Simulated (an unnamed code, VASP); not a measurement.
# Two plane-wave programs on K3Nb6O11

```
K Nb O
1.0
     6.42675    0.00000    0.00000
    -3.21338    5.56573    0.00000
     0.00000    0.00000    7.90192
K Nb O
3 6 11
Direct
  0.00000 0.00000 0.50000
  0.33333 0.66667 0.57832
  0.66667 0.33333 0.42168
  0.16038 0.83962 0.16631
  0.16038 0.32077 0.16631
  0.32077 0.16038 0.83369
  0.67923 0.83962 0.16631
  0.83962 0.67923 0.83369
  0.83962 0.16038 0.83369
  0.15550 0.84450 0.68213
  0.00000 0.50000 0.00000
  0.33333 0.66667 0.31154
  0.15550 0.31100 0.68213
  0.31100 0.15550 0.31787
  0.50000 0.50000 0.00000
  0.68900 0.84450 0.68213
  0.66667 0.33333 0.68846
  0.50000 0.00000 0.00000
  0.84450 0.68900 0.31787
  0.84450 0.15550 0.31787
```

Alike in both runs: task single point; functional PBE; k mesh 3 × 3 × 2; occupations gaussian, width 0.1 eV; no spin polarisation.

```csv
,VASP,unnamed code
version,VASP 6.6.1,unnamed code
potentials or method,"VASP PAW PBE potentials, release 64 (K_sv, Nb_sv, O), cutoff 520 eV","scalar-relativistic, plane waves, PAW"
valence electrons in the cell,171,171
```

The unnamed code gave:

| Item | Value |
| --- | --- |
| gap on the k mesh at the Fermi level (eV) | none |
| pressure (GPa) | -4.9 |
| traceless stress, the component that is largest in VASP (GPa) | 8.27 |
| rms of the force components (eV/Å) | 1.915 |

Problem. Estimate VASP's values.

Solution. gap on the k mesh at the Fermi level (eV): none; pressure (GPa): -4.5; traceless stress, the component that is largest in VASP (GPa): 8.39; rms of the force components (eV/Å): 1.953.

Atom by atom the forces differ by 0.040 eV/Å (rms over components). A gap of «none» marks a metal or a gap that the smearing closes. With one functional, cell and mesh, what is left measures potentials, basis and numerics.

The k mesh is coarse, so the values compare programs but aren't converged.

Time and hardware:

|  | VASP | unnamed code |
| --- | --- | --- |
| wall time | not given | 4.1 s |
| run on | 1 core | 4 threads |
| processor | Intel Xeon Platinum 8375C (Ice Lake) | Arm Neoverse V1 |
| launch command | `mpirun -np 1 vasp_std > vasp.out` | `dft run input.yaml --threads 4 --pin off --max-ram 7168MiB --backend cpu --events-out ev --progress --plain --runs-dir out` |

Each time is that of a single run on a shared host, so it is rough. A run may also have computed things that aren't shown. The unnamed code was a development build. These times show the scale of the cost.
